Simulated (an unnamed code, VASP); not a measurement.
# Al2O3: VASP beside the unnamed code

INCAR

```
ALGO = Normal ; EDIFF = 1E-6
ENCUT = 600 ; GGA = PE
GGA_COMPAT = False ; ISIF = 2
ISMEAR = 0 ; LASPH = True
LCHARG = False ; LREAL = False
LWAVE = False ; NBANDS = 20
NELM = 120 ; PREC = Accurate
SIGMA = 0.05
```

Contents of KPOINTS:

```
k-points
0
Gamma
  12 12 12
```

POSCAR

```
Al2O3
1.0
    1.6167343789      0.9334220288      4.9696032860
   -1.6167343789      0.9334220288      4.9696032860
    0.0000000000     -1.8668440577      4.9696032860
Al O
2 3
Direct
    0.8070612800      0.8070612800      0.8070612800
    0.3067396100      0.3067396100      0.3067396100
    0.9718274100      0.9718274100      0.9718274100
    0.4178758700      0.4178758700      0.4178758700
    0.1934948100      0.1934948100      0.1934948100
```

Input for the unnamed code:

```yaml
crystal:
  lattice:
    - [1.6167343789, 0.9334220288, 4.969603286]
    - [-1.6167343789, 0.9334220288, 4.969603286]
    - [0.0, -1.8668440577, 4.969603286]
  atoms:
    - { symbol: Al, position: [0.80706128, 0.80706128, 0.80706128] }
    - { symbol: Al, position: [0.30673961, 0.30673961, 0.30673961] }
    - { symbol: O, position: [0.97182741, 0.97182741, 0.97182741] }
    - { symbol: O, position: [0.41787587, 0.41787587, 0.41787587] }
    - { symbol: O, position: [0.19349481, 0.19349481, 0.19349481] }
basis:
  ecutwfc: 420
kpoints:
  mp_grid: { grid: [12, 12, 12] }
hamiltonian:
  xc: pbe
scf:
  occupations: { method: gaussian, width: 0.05 }
output:
  forces: true
  stress: true
  eigenvalues: true
```

Alike in both runs: task single point; functional PBE; k mesh 12 × 12 × 12; occupations gaussian, width 0.05 eV; no spin polarisation.

|  | VASP | unnamed code |
| --- | --- | --- |
| version | VASP 6.6.1 | unnamed code |
| potentials or method | VASP PAW PBE potentials, release 64 (Al, O), cutoff 600 eV | scalar-relativistic, plane waves, PAW |
| valence electrons in the cell | 24 | 24 |

|  | VASP | unnamed code | unnamed code less VASP |
| --- | --- | --- | --- |
| gap on the k mesh at the Fermi level (eV) | 3.26 | 3.27 | +0.008 |
| least direct gap on the mesh (eV) | 3.41 | 3.42 | +0.006 |
| pressure (GPa) | 12.9 | 13.0 | +0.11 |
| traceless stress, the component that is largest in VASP (GPa) | 50.32 | 49.66 | -0.663 |
| rms of the force components (eV/Å) | 1.331 | 1.308 | -0.0222 |

Atom by atom the forces differ by 0.023 eV/Å (rms over components). The functional is the same, so the differences come from potentials, cutoffs and numerics.

Run times:

- unnamed code: 23 s of wall time on 1 thread of an Intel Xeon at 2.5 GHz (Skylake/Cascade Lake), started by `dft run input.yaml --threads 1 --pin off --max-ram 2560MiB --backend cpu --events-out ev --progress --plain --runs-dir out`.

Each time is that of a single run on a host shared with other jobs, which can slow it. A run may also have computed things that aren't shown. The unnamed code was a development build. These times show the scale of the cost.
